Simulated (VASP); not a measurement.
A run of VASP 6.6.1:

The input INCAR:

```
SYSTEM = LaCoSi2
ALGO = Normal
EDIFF = 1E-6
ENCUT = 520
GGA = PS
ISIF = 2
ISMEAR = 0
LASPH = .TRUE.
LCHARG = .FALSE.
LREAL = Auto
LWAVE = .FALSE.
NBANDS = 70
NELM = 100
PREC = Accurate
SIGMA = 0.05
```

KPOINTS

```
Automatic mesh
0
Gamma
  4 4 3
  0.5 0.5 0
```

File POSCAR:

```
LaCoSi2
1.0
   -4.1682681255      0.0000000000     -4.0627361883
   -4.1682681255      0.0000000000      4.0627361883
   -2.0841340627      8.2285925917      0.0000000000
Co La Si
4 4 8
Direct
    0.2844174636      0.5344174636      0.3623301457
    0.7844174636      0.0344174636      0.3623301457
    0.7155825364      0.4655825364      0.6376698543
    0.2155825364      0.9655825364      0.6376698543
    0.1792762119      0.4292762119      0.7828951522
    0.6792762119      0.9292762119      0.7828951522
    0.8207237881      0.5707237881      0.2171048478
    0.3207237881      0.0707237881      0.2171048478
    0.3531833604      0.6031833604      0.0872665586
    0.8531833604      0.1031833604      0.0872665586
    0.6468166396      0.3968166396      0.9127334414
    0.1468166396      0.8968166396      0.9127334414
    0.9999173712      0.2499173712      0.5003305153
    0.4999173712      0.7499173712      0.5003305153
    0.0000826288      0.7500826288      0.4996694847
    0.5000826288      0.2500826288      0.4996694847
```

Potentials or basis: VASP PAW PBE potentials, release 64 (Co, La, Si).

Launch:

```sh
$ cat potpaw_PBE.64/Co/POTCAR potpaw_PBE.64/La/POTCAR potpaw_PBE.64/Si/POTCAR > POTCAR
$ mpirun -np 1 vasp_std > vasp.out
```

Hardware: 1 thread of AMD EPYC 9R14 (Zen 4) (shared host).

Task: Estimate the wall time of this run.

Result: Run time: 18 min on 1 thread of AMD EPYC 9R14 (Zen 4), with other jobs on the host, peak memory 0.47 GiB. Counts: scf iterations 20, k points 16.
